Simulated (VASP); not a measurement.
A run of VASP 6.6.1:

INCAR

```
PREC     = Accurate       # precision mode
ENCUT    = 600            # plane-wave cutoff, eV
EDIFF    = 1E-7           # SCF threshold, eV
ISMEAR   = 0              # smearing method
SIGMA    = 0.15           # smearing width, eV
LREAL    = F              # projectors in reciprocal space
LASPH    = T              # aspherical terms in the spheres
NELM     = 120            # most SCF steps
ALGO     = Normal         # electronic algorithm
ISIF     = 3              # what is computed and relaxed
LWAVE    = F              # write WAVECAR
LCHARG   = F              # write CHGCAR
GGA      = PE             # functional
IBRION   = 2              # ionic algorithm
NSW      = 36             # ionic steps
EDIFFG   = -0.08          # ionic threshold
GGA_COMPAT= F            
NELMIN   = 4
```

KPOINTS

```
Automatic mesh
0
Gamma
  4 4 4
```

POSCAR

```
BeGaH3
1.0
    3.4286324100      0.0000000000      0.0000000000
    0.0000000000      3.4286324100      0.0000000000
    0.0000000000      0.0000000000      3.4286324100
Be Ga H
1 1 3
Direct
    0.5000000000      0.5000000000      0.5000000000
    0.0000000000      0.0000000000      0.0000000000
    0.0000000000      0.0000000000      0.5000000000
    0.0000000000      0.5000000000      0.0000000000
    0.5000000000      0.0000000000      0.0000000000
```

Potentials or basis: VASP PAW PBE potentials, release 64 (Be, Ga_d, H).

The run is started by

```sh
$ cat potpaw_PBE.64/Be/POTCAR potpaw_PBE.64/Ga_d/POTCAR potpaw_PBE.64/H/POTCAR > POTCAR
$ mpirun -np 1 vasp_std > vasp.out
```

Hardware: 1 thread of Intel(R) Xeon(R) Processor (Emerald Rapids) (shared host).

Q: Estimate the wall time of this run.

A: It took 34 s on 1 thread of Intel(R) Xeon(R) Processor (Emerald Rapids), with other jobs on the host, peak memory 0.16 GiB. Counts: scf iterations 42, k points 10, ion steps 4.
